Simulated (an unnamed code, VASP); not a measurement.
**MgSi: VASP beside the unnamed code**

The input INCAR:

```
  PREC = Accurate
  ENCUT = 520
  EDIFF = 1E-6
  ISMEAR = 1
  SIGMA = 0.1
  LREAL = F
  LASPH = T
  NELM = 80
  ALGO = Normal
  ISIF = 2
  LWAVE = F
  LCHARG = F
  GGA = PS
  NBANDS = 10
```

File KPOINTS:

```
Automatic mesh
0
Gamma
  7 7 5
```

Contents of POSCAR:

```
MgSi
1.0
    2.9120700000     -0.0222400000     -0.0116100000
   -0.0222400000      2.9116100000     -0.0009500000
   -0.0163700000     -0.0013400000      4.0668600000
Mg Si
1 1
Direct
    0.0639900000      0.9788700000      0.9916700000
    0.5234655329      0.4966404949      0.4814335757
```

Input for the unnamed code:

```yaml
crystal:
  lattice:
    - [2.91207, -0.02224, -0.01161]
    - [-0.02224, 2.91161, -0.00095]
    - [-0.01637, -0.00134, 4.06686]
  atoms:
    - { symbol: Mg, position: [0.06399, 0.97887, 0.99167] }
    - { symbol: Si, position: [0.523465532882655, 0.49664049492987045, 0.4814335757087657] }
basis:
  ecutwfc: 540.0
  xc_grid: 2
kpoints:
  mp_grid:
    grid: [7, 7, 5]
hamiltonian:
  xc: pbesol
scf:
  convergence:
    dr2_threshold: 1.0e-09
  occupations:
    method: cold
    width: 0.1
output:
  forces: true
  stress: true
```

Alike in both runs: task single point; functional PBEsol; k mesh 7 × 7 × 5; no spin polarisation.

```csv
,VASP,unnamed code
version,VASP 6.6.1,unnamed code
potentials or method,"VASP PAW PBE potentials, release 64 (Mg, Si), cutoff 520 eV","plane waves, PAW"
occupations,"methfessel-paxton of order 1, width 0.1 eV","cold, width 0.1 eV"
valence electrons in the cell,6,14
```

|  | VASP | unnamed code | unnamed code less VASP |
| --- | --- | --- | --- |
| pressure (GPa) | -1.3 | -1.3 | +0.03 |
| traceless stress, the component that is largest in VASP (GPa) | 3.11 | 3.02 | -0.086 |
| rms of the force components (eV/Å) | 0.174 | 0.173 | -0.0009 |

VASP's potentials were made for PBE, not for PBEsol. Atom by atom the forces differ by 0.001 eV/Å (rms over components). VASP's potentials hold 6 valence electrons a cell and the unnamed code's 14, so a difference there can come from the potentials and not from the codes. The unnamed code's warnings: stress scf threshold loose.
